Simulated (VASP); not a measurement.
Wanted: the native input for a VASP 6.6.1 run.

- Task: single point
- Functional: r2SCAN
- Dispersion: D4
- Potentials or basis: VASP PAW PBE potentials, release 64 (Al, Ru_pv)
- Cutoff: 550 eV
- k mesh: 14 × 14 × 14
- Occupations: gaussian, width 0.1 eV
- Spin: no spin polarisation
- Dipole correction: no
- Further INCAR settings: ALGO = Normal; EDIFF = 1e-06; NBANDS = 16

Crystal: AlRu.

```xyz
2
Lattice="2.9826 0.0000 0.0000 0.0000 2.9826 0.0000 0.0000 0.0000 2.9826" Properties=species:S:1:pos:R:3 pbc="T T T"
Al    0.0000    0.0000    0.0000
Ru    1.4913    1.4913    1.4913
```

One way to write it, as run:

POSCAR

```
AlRu
1.0
    2.9826244057      0.0000000000      0.0000000000
    0.0000000000      2.9826244057      0.0000000000
    0.0000000000      0.0000000000      2.9826244057
Al Ru
1 1
Direct
    0.0000000000      0.0000000000      0.0000000000
    0.5000000000      0.5000000000      0.5000000000
```

INCAR.step1

```
PREC     = Accurate       # precision mode
ENCUT    = 550            # plane-wave cutoff, eV
ISMEAR   = 0              # smearing method
SIGMA    = 0.1            # smearing width, eV
LREAL    = F              # projectors in reciprocal space
LASPH    = T              # aspherical terms in the spheres
NELM     = 120            # most SCF steps
NBANDS   = 16             # bands
GGA      = PE             # functional
ALGO     = Normal         # electronic algorithm
EDIFF    = 1E-5           # SCF threshold, eV
LWAVE    = T              # write WAVECAR
LCHARG   = F              # write CHGCAR
GGA_COMPAT= F
```

INCAR.step2

```
PREC     = Accurate       # precision mode
ENCUT    = 550            # plane-wave cutoff, eV
EDIFF    = 1E-6           # SCF threshold, eV
ISMEAR   = 0              # smearing method
SIGMA    = 0.1            # smearing width, eV
LREAL    = F              # projectors in reciprocal space
LASPH    = T              # aspherical terms in the spheres
NELM     = 120            # most SCF steps
ALGO     = Normal         # electronic algorithm
ISIF     = 2              # what is computed and relaxed
LWAVE    = F              # write WAVECAR
LCHARG   = T              # write CHGCAR
METAGGA  = R2SCAN         # meta-GGA
LMIXTAU  = T            
IVDW     = 13             # dispersion correction
VDW_S6   = 1.0          
VDW_S8   = 0.6018749    
VDW_A1   = 0.51559235   
VDW_A2   = 5.77342911   
LELF     = T              # ELF
LVHAR    = T            
NBANDS   = 16             # bands
ISTART   = 1            
GGA_COMPAT= F
```

KPOINTS

```
Automatic mesh
0
Gamma
  14 14 14
```

Potentials or basis: VASP PAW PBE potentials, release 64 (Al, Ru_pv).

The run is started by

```console
$ cat potpaw_PBE.64/Al/POTCAR potpaw_PBE.64/Ru_pv/POTCAR > POTCAR
$ cp INCAR.step1 INCAR
$ mpirun -np 1 vasp_std > vasp.out
$ cp INCAR.step2 INCAR
$ mpirun -np 1 vasp_std > vasp.out
```

It gave:

| Quantity | Value |
| --- | --- |
| Pressure | -1.6 GPa |
| Band gap on the k mesh | zero (an odd number of electrons rules out a gap without spin polarisation) |
| Dispersion energy per atom | -0.161 eV |

Caveat: the PAW data sets were made with another functional, which shifts forces and pressure a little.

Run time: 2.4 min on 1 thread of Intel Xeon 8481C, with other jobs on the host, peak memory 0.18 GiB.
